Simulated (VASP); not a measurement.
Wanted: the native input for a VASP 6.6.1 run.

```yaml
Task: relaxation of cell and atoms
Functional: LDA
Potentials_or_basis: VASP PAW LDA potentials, release 64 (Hg)
Cutoff: 600 eV
k_mesh: 17 × 17 × 17
Occupations: fermi-dirac, width 0.08 eV
Spin: no spin polarisation
Target_pressure: 130 GPa
Dipole_correction: no
Further_INCAR_settings: ALGO = Normal; EDIFF = 1e-07; IBRION = 2; EDIFFG = -0.005; NSW = 32; ISIF = 3
```

The structure of Hg lies in POSCAR:

```
Hg
1.0
   -2.3932756392      2.3932756392      1.2418474647
    2.3932756392     -2.3932756392      1.2418474647
    2.3932756392      2.3932756392     -1.2418474647
Hg
2
Direct
   -0.3750000000     -0.1250000000     -0.2500000000
    0.3750000000      0.1250000000      0.2500000000
```

The input as run:

INCAR

```
SYSTEM = Hg
PREC = Accurate
ENCUT = 600
EDIFF = 1E-7
ISMEAR = -1
SIGMA = 0.08
LREAL = .False.
LASPH = .True.
NELM = 80
ALGO = Normal
ISIF = 3
LWAVE = .False.
LCHARG = .False.
GGA = CA
IBRION = 2
NSW = 32
EDIFFG = -0.005
PSTRESS = 1300.0
```

KPOINTS

```
Automatic mesh
0
Gamma
  17 17 17
  0 0 0
```

Potentials or basis: VASP PAW LDA potentials, release 64 (Hg).

Command:

```bash
$ cat potpaw_LDA.64/Hg/POTCAR > POTCAR
$ mpirun -np 1 vasp_std > vasp.out
```

It gave:

```json
{
 "Relaxed volume": "14.43 Å³/atom",
 "Relaxed cell": "a = 3.621 Å, b = 3.621 Å, c = 3.621 Å, α = 96.84°, β = 96.84°, γ = 139.63°",
 "Space group after relaxing (to 0.1 Å)": "I4_1/amd (No. 141)",
 "Energy change on relaxing (the run minimises the enthalpy)": "-173.7 meV/atom",
 "Ionic steps": "6",
 "Pressure after relaxing": "130.0 GPa",
 "Band gap on the k mesh": "zero (bands 12 and 13 overlap by 6.79 eV)"
}
```

Caveat: the cell is relaxed towards a set pressure, so the run minimises the enthalpy, not the energy; spin-orbit coupling is left out, which moves the levels of the heavy elements.

Wall time 6.2 min on 1 thread of Intel(R) Xeon(R) 6975P-C (Granite Rapids), on a shared host, peak memory 0.33 GiB.
